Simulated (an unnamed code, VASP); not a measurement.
S in VASP and in the unnamed code

Contents of INCAR:

```
PREC     = Accurate       # precision mode
ENCUT    = 520            # plane-wave cutoff, eV
EDIFF    = 1E-7           # SCF threshold, eV
ISMEAR   = 0              # smearing method
SIGMA    = 0.15           # smearing width, eV
LREAL    = F              # projectors in reciprocal space
LASPH    = T              # aspherical terms in the spheres
NELM     = 60             # most SCF steps
ALGO     = Normal         # electronic algorithm
ISIF     = 2              # what is computed and relaxed
LWAVE    = F              # write WAVECAR
LCHARG   = F              # write CHGCAR
GGA      = PS             # functional
NBANDS   = 9              # bands
```

Contents of KPOINTS:

```
regular mesh
0
Gamma
  20 20 20
```

Contents of POSCAR:

```
S
1.0
    0.0000000000      1.9444915854      1.9444915854
    1.9444915854      0.0000000000      1.9444915854
    1.9444915854      1.9444915854      0.0000000000
S
1
Direct
    0.0000000000      0.0000000000      0.0000000000
```

Input for the unnamed code:

```yaml
crystal:
  lattice:
    - [0.0, 1.9444915854, 1.9444915854]
    - [1.9444915854, 0.0, 1.9444915854]
    - [1.9444915854, 1.9444915854, 0.0]
  atoms:
    - { symbol: S, position: [0.0, 0.0, 0.0] }
basis:
  ecutwfc: 420
kpoints:
  mp_grid: { grid: [20, 20, 20] }
hamiltonian:
  xc: pbesol
scf:
  occupations: { method: gaussian, width: 0.15 }
output:
  forces: true
  stress: true
  eigenvalues: true
```

Change from the starting cell: strain -0.025 along x and y, -0.025 along z, atoms carried along.

Alike in both runs: task single point; functional PBEsol; k mesh 20 × 20 × 20; occupations gaussian, width 0.15 eV; no spin polarisation.

```csv
,VASP,unnamed code
version,VASP 6.6.1,unnamed code
potentials or method,"VASP PAW PBE potentials, release 64 (S)","scalar-relativistic, plane waves, PAW"
plane-wave cutoff (eV),520,420
valence electrons in the cell,6,6
```

VASP gave:

- gap on the k mesh at the Fermi level (eV): none
- pressure (GPa): 1.5

What did the unnamed code give for the same quantities?

gap on the k mesh at the Fermi level (eV): none; pressure (GPa): 1.4.

VASP's potentials were made for PBE, not for PBEsol. A gap of «none» marks a metal or a gap that the smearing closes.
